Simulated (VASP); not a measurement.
# Te2Mo in VASP: further runs, part 2 of 3

VASP 6.6.1.

## (3) Single point, r2SCAN (strain -3.0%)

Contents of POSCAR:

```
Te2Mo
1.0
    3.4545203246      0.0000000000      0.0000000000
   -1.7272601623      2.9917023590      0.0000000000
    0.0000000000      0.0000000000     31.5341825584
Mo Te
1 2
Direct
    0.3333333333      0.6666666667      0.2854045759
    0.6666666667      0.3333333333      0.3434053897
    0.6666666667      0.3333333333      0.2274037622
```

Contents of INCAR.step1:

```
PREC     = Accurate       # precision mode
ENCUT    = 520            # plane-wave cutoff, eV
ISMEAR   = 0              # smearing method
SIGMA    = 0.01           # smearing width, eV
LREAL    = F              # projectors in reciprocal space
LASPH    = T              # aspherical terms in the spheres
NELM     = 100            # most SCF steps
LDIPOL   = T            
IDIPOL   = 3            
DIPOL    = 0.5 0.5 0.285
NBANDS   = 20             # bands
GGA      = PE             # functional
ALGO     = Normal         # electronic algorithm
EDIFF    = 1E-4           # SCF threshold, eV
LWAVE    = T              # write WAVECAR
LCHARG   = F              # write CHGCAR
```

Contents of INCAR.step2:

```
PREC     = Accurate       # precision mode
ENCUT    = 520            # plane-wave cutoff, eV
EDIFF    = 1E-6           # SCF threshold, eV
ISMEAR   = 0              # smearing method
SIGMA    = 0.01           # smearing width, eV
LREAL    = F              # projectors in reciprocal space
LASPH    = T              # aspherical terms in the spheres
NELM     = 100            # most SCF steps
ALGO     = Normal         # electronic algorithm
ISIF     = 2              # what is computed and relaxed
LWAVE    = F              # write WAVECAR
LCHARG   = F              # write CHGCAR
LDIPOL   = T            
IDIPOL   = 3            
DIPOL    = 0.5 0.5 0.285
METAGGA  = R2SCAN         # meta-GGA
LMIXTAU  = T            
NBANDS   = 20             # bands
ISTART   = 1
```

Contents of KPOINTS:

```
Automatic mesh
0
Gamma
  12 12 1
```

Potentials or basis: VASP PAW PBE potentials, release 64 (Mo_sv, Te).

Started as:

```
$ cat potpaw_PBE.64/Mo_sv/POTCAR potpaw_PBE.64/Te/POTCAR > POTCAR
$ cp INCAR.step1 INCAR
$ mpirun -np 1 vasp_std > vasp.out
$ cp INCAR.step2 INCAR
$ mpirun -np 1 vasp_std > vasp.out
```

It took 28 min on 1 thread of AMD EPYC 7R13, shared host; peak memory 0.54 GiB.

It converged, with:

```yaml
Free_energy: -77.6989 eV
Largest_force: 0.028 eV/Å
Band_gap_on_the_k_mesh: 1.34 eV (least direct gap 1.40 eV)
```

Forces on the atoms (eV/Å):
```
Mo   0.000  0.000  0.000
Te   0.000  0.000  0.028
Te   0.000  0.000 -0.028
```

Levels at points of the mesh, in eV from the valence-band top:
```
           k point  band 9  band 10  band 11  band 12  band 13  band 14  band 15  band 16  band 17  band 18
(0.00, 0.00, 0.00)   -1.66    -1.66    -0.84    -0.84    -0.74     3.50     3.50     3.80     3.80     4.65
(0.50, 0.00, 0.00)   -3.61    -2.43    -1.99    -0.88    -0.19     1.71     1.99     3.59     3.96     4.38
```

Caveat: the cell differs from its parent crystal (strain -3.0%); the PAW data sets were made with another functional, which shifts forces and pressure a little; spin-orbit coupling is left out, which moves the levels of the heavy elements.

## (4) Single point, r2SCAN (strain -2.0%)

Contents of POSCAR:

```
Te2Mo
1.0
    3.4901339362      0.0000000000      0.0000000000
   -1.7450669681      3.0225446514      0.0000000000
    0.0000000000      0.0000000000     31.5341825584
Mo Te
1 2
Direct
    0.3333333333      0.6666666667      0.2854045759
    0.6666666667      0.3333333333      0.3429632458
    0.6666666667      0.3333333333      0.2278459061
```

INCAR.step1 is that of step 3.

INCAR.step2 is that of step 3.

KPOINTS is that of step 3.

Potentials or basis: VASP PAW PBE potentials, release 64 (Mo_sv, Te).

Started as:

```
$ cat potpaw_PBE.64/Mo_sv/POTCAR potpaw_PBE.64/Te/POTCAR > POTCAR
$ cp INCAR.step1 INCAR
$ mpirun -np 1 vasp_std > vasp.out
$ cp INCAR.step2 INCAR
$ mpirun -np 1 vasp_std > vasp.out
```

OUTCAR:

```text
PREC = Accurate
   ENCUT = 520
   EDIFF = 1E-6
   ISMEAR = 0
   LREAL = F
   LASPH = T
   NELM = 100
   ISIF = 2
   METAGGA = R2SCAN
   ISTART = 1

 ion  position               nearest neighbor table
   1  0.333  0.667  0.285-   3 2.71   3 2.71   3 2.71   2 2.71   2 2.71   2 2.71
   2  0.667  0.333  0.343-   1 2.71   1 2.71   1 2.71   3 3.63
   3  0.667  0.333  0.228-   1 2.71   1 2.71   1 2.71   2 3.63

  LATTYP: Found a hexagonal cell.
 ALAT       =     3.4901339362
 C/A-ratio  =     9.0352356485

  Lattice vectors:

 A1 = (   3.4901339362,   0.0000000000,   0.0000000000)
 A2 = (  -1.7450669681,   3.0225446514,   0.0000000000)
 A3 = (   0.0000000000,   0.0000000000,  31.5341825584)

Analysis of symmetry for initial positions (statically):
=====================================================================
 Subroutine PRICEL returns:
 Original cell was already a primitive cell.

 Routine SETGRP: Setting up the symmetry group for a
 hexagonal supercell.

 Subroutine GETGRP returns: Found 12 space group operations
 (whereof  6 operations were pure point group operations)
 out of a pool of 24 trial point group operations.

The static configuration has the point symmetry C_3v.
 The point group associated with its full space group is D_3h.

Analysis of symmetry for dynamics (positions and initial velocities):
=====================================================================
 Subroutine PRICEL returns:
 Original cell was already a primitive cell.

 Routine SETGRP: Setting up the symmetry group for a
 hexagonal supercell.

 Subroutine GETGRP returns: Found 12 space group operations
 (whereof  6 operations were pure point group operations)
 out of a pool of 24 trial point group operations.

The dynamic configuration has the point symmetry C_3v.
 The point group associated with its full space group is D_3h.

 Subroutine INISYM returns: Found 12 space group operations
 (whereof  6 operations are pure point group operations),
[... 116 lines left out ...]
   LORBIT       =      0    0 simple, 1 ext, 2 COOP (PROOUT), +10 PAW based schemes
   METAGGA = R2SCAN    functional components
   LHFCALC =     F    Hartree Fock is set to
   AEXX    =    0.0000 exact exchange contribution
   IVDW    =     0    specifies the selected vdW correction
   LEPSILON=     F    determine dielectric tensor
   LRPA    =     F    only Hartree local field effects (RPA)
 non-spin polarized calculation
 Gauss-broadening in eV      SIGMA  =   0.01
  energy-cutoff  :      520.00
  volume of cell :      332.66
 maximum number of plane-waves:      9031
 NGX is ok and might be reduce to    28
   NGX = 13   NGY = 13   NGZ =117

 dipolmoment           0.000000      0.000000      0.000002 electrons x Angstroem

 number of electron      26.0000001 magnetization

 dipolmoment           0.000000      0.000000     -0.000001 electrons x Angstroem

 Free energy of the ion-electron system (eV)
  ---------------------------------------------------
  ext. energy  EPLUGINS =         0.00000000
  ---------------------------------------------------
  free energy    TOTEN  =       -77.73916948 eV

  energy without entropy =      -77.73916948  energy(sigma->0) =      -77.73916948

 E-fermi :  -1.9576     XC(G=0):  -2.7298

 val. band max:       -2.0700124821   @ k =   0.3333   0.3333   0.0000
 cond. band min:      -0.7662103046   @ k =   0.3333   0.3333   0.0000
 fundamental gap:      1.3038021775
 Fermi energy:        -1.9576311012

 k-point     1 :       0.0000    0.0000    0.0000
  band No.  band energies     occupation
      1     -64.6735      2.00000
      2     -38.1369      2.00000
      3     -37.9832      2.00000
      4     -37.9832      2.00000
      5     -15.4056      2.00000
      6     -14.3937      2.00000
[... 426 lines left out ...]
     19       3.4492      0.00000
     20       5.7542      0.00000

------------------------ aborting loop because EDIFF is reached ----------------------------------------

 vacuum level on the upper side and lower side of the slab       (xc-potential included)        -0.019        -0.019

  FORCE on cell =-STRESS in cart. coord.  units (eV):
  Direction    XX          YY          ZZ          XY          YZ          ZX
  --------------------------------------------------------------------------------------
  -------------------------------------------------------------------------------------
  Total        1.5910630      1.5910630      0.0994516      0.0000000     -0.0000000      0.0000000
  in kB        7.6630484      7.6630484      0.4789897      0.0000000     -0.0000000      0.0000000
  external PRESSURE =       5.2683622 kB  Pullay stress =       0.0000000 kB

 VOLUME and BASIS-vectors are now :
 -----------------------------------------------------------------------------
  energy-cutoff  :      520.00
  volume of cell :      332.66
      direct lattice vectors                 reciprocal lattice vectors
     3.490133936  0.000000000  0.000000000     0.286521955  0.165423528  0.000000000
    -1.745066968  3.022544651  0.000000000     0.000000000  0.330847056  0.000000000
     0.000000000  0.000000000 31.534182558     0.000000000  0.000000000  0.031711620

 POSITION                                       TOTAL-FORCE (eV/Angst)
 -----------------------------------------------------------------------------------
     -0.00000      2.01503      9.00000        -0.000000     -0.000000      0.000000
      1.74507      1.00751     10.81507        -0.000000      0.000000      0.030285
      1.74507      1.00751      7.18493         0.000000      0.000000     -0.030285
 -----------------------------------------------------------------------------------
    total drift:                                0.000000     -0.000000     -0.000015

  FREE ENERGIE OF THE ION-ELECTRON SYSTEM (eV)
  ---------------------------------------------------
  free  energy   TOTEN  =       -77.7391694786 eV

  energy  without entropy=      -77.7391694786  energy(sigma->0) =      -77.73916948

 vacuum level on the upper side and lower side of the slab         2.882         2.883
```

OUTCAR.step1:

```text
PREC = Accurate
   ENCUT = 520
   ISMEAR = 0
   LREAL = F
   LASPH = T
   NELM = 100
   GGA = PE
[... 660 lines left out ...]
      1.74507      1.00751     10.81507        -0.000000     -0.000000      0.252386
      1.74507      1.00751      7.18493        -0.000000      0.000000     -0.252386
 -----------------------------------------------------------------------------------
    total drift:                                0.000000     -0.000000     -0.007552

  FREE ENERGIE OF THE ION-ELECTRON SYSTEM (eV)
  ---------------------------------------------------
  free  energy   TOTEN  =       -17.9958368626 eV

  energy  without entropy=      -17.9958368626  energy(sigma->0) =      -17.99583686

 vacuum level on the upper side and lower side of the slab         2.375         2.528
```

OSZICAR.step1:

```text
N       E                     dE             d eps       ncg     rms          rms(c)
DAV:   1     0.132046950513E+03    0.13205E+03   -0.11883E+04  1064   0.932E+02
DAV:   2    -0.739940289950E+01   -0.13945E+03   -0.13638E+03  1056   0.188E+02
DAV:   3    -0.184426858024E+02   -0.11043E+02   -0.10938E+02  1076   0.453E+01
DAV:   4    -0.186521750777E+02   -0.20949E+00   -0.20905E+00  1076   0.654E+00
DAV:   5    -0.186548343571E+02   -0.26593E-02   -0.26592E-02  1056   0.818E-01    0.155E+01
DAV:   6    -0.182501390516E+02    0.40470E+00   -0.38610E+00   812   0.110E+01    0.614E+00
DAV:   7    -0.182666793822E+02   -0.16540E-01   -0.42536E+00   816   0.935E+00    0.452E+00
DAV:   8    -0.179992580993E+02    0.26742E+00   -0.13180E+00   820   0.569E+00    0.136E+00
DAV:   9    -0.180027219887E+02   -0.34639E-02   -0.94123E-02   984   0.160E+00    0.881E-01
DAV:  10    -0.179961091267E+02    0.66129E-02   -0.29983E-02   876   0.968E-01    0.207E-01
DAV:  11    -0.179957593754E+02    0.34975E-03   -0.12497E-03  1004   0.203E-01    0.947E-02
DAV:  12    -0.179958974517E+02   -0.13808E-03   -0.24119E-04   640   0.721E-02    0.540E-02
DAV:  13    -0.179958368626E+02    0.60589E-04   -0.41769E-04   840   0.101E-01
   1 F= -.17995837E+02 E0= -.17995837E+02  d E =-.354619E-69
```

Wall time 27 min (1 thread of AMD EPYC 7R13, shared host); peak memory 0.53 GiB.

Results:

| Item | Value |
| --- | --- |
| Free energy | -77.7392 eV |
| Largest force | 0.030 eV/Å |
| Band gap on the k mesh | 1.30 eV |

Forces on the atoms (eV/Å):
```
Mo   0.000  0.000  0.000
Te   0.000  0.000  0.030
Te   0.000  0.000 -0.030
```

Caveat: the cell differs from its parent crystal (strain -2.0%); the PAW data sets were made with another functional, which shifts forces and pressure a little; spin-orbit coupling is left out, which moves the levels of the heavy elements.

[end of part 2 of 3]
